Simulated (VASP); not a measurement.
Input of a VASP 6.6.1 run:

INCAR

```
PREC = Accurate ; ENCUT = 520
EDIFF = 1E-6 ; ISMEAR = 0
SIGMA = 0.15 ; LREAL = F
LASPH = T ; NELM = 80
ALGO = Fast ; ISIF = 2
LWAVE = F ; LCHARG = F
GGA = PS ; NBANDS = 7
```

The input KPOINTS:

```
Automatic mesh
0
Gamma
  18 18 18
```

POSCAR

```
Mg
1.0
    0.0000000000      2.2105921600      2.3115836800
    2.2105921600      0.0000000000      2.3115836800
    2.2105921600      2.2105921600      0.0000000000
Mg
1
Direct
    0.0000000000      0.0000000000      0.0000000000
```

Potentials or basis: VASP PAW PBE potentials, release 64 (Mg).

The run is started by

```bash
$ cat potpaw_PBE.64/Mg/POTCAR > POTCAR
$ mpirun -np 1 vasp_std > vasp.out
```

**Question.** Estimate the band gap on the k mesh.

**Answer.** Zero (bands 1 and 2 overlap by 2.61 eV).

**Question.** What does it give for the pressure?

**Answer.** 0.1 GPa.

Stress tensor (GPa, compression positive):
```
 0.46  0.00  0.00
 0.00  0.46  0.00
 0.00  0.00 -0.60
```

Caveat: the cell differs from its parent crystal (strain -0.015 along x and y, +0.030 along z); the PAW data sets were made with another functional, which shifts forces and pressure a little.

Time and hardware: the PBEsol single point behind this took 24 s (wall time) on one MPI rank of Intel Xeon 8481C. The host was shared with other jobs, which can slow a run.
